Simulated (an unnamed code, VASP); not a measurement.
**One calculation of Ca, two programs**

```
Ca
1.0
     5.45858   -0.68549   -0.79383
     0.67329    5.52954   -0.12707
     0.82830    0.02329    5.40714
Ca
4
Cartesian
  3.2285 3.6528 4.1231
  2.4777 0.8759 1.4832
  5.6212 0.5448 3.7897
  0.0854 3.9832 1.8164
```

Alike in both runs: functional PBE; k mesh 4 × 4 × 4; occupations gaussian, width 0.1 eV; no spin polarisation.

The unnamed code relaxed the structure, and its values are those at the end. VASP's run is a single point on that final structure, the one shown.

|  | VASP | unnamed code |
| --- | --- | --- |
| version | VASP 6.6.1 | unnamed code |
| potentials or method | VASP PAW PBE potentials, release 64 (Ca_sv) | scalar-relativistic, plane waves, PAW |
| plane-wave cutoff (eV) | 520 | 420 |
| valence electrons in the cell | 40 | 40 |

|  | VASP | unnamed code | unnamed code less VASP |
| --- | --- | --- | --- |
| gap on the k mesh at the Fermi level (eV) | none | none | - |
| pressure (GPa) | 0.0 | 0.0 | -0.01 |

A gap of «none» marks a metal or a gap that the smearing closes.
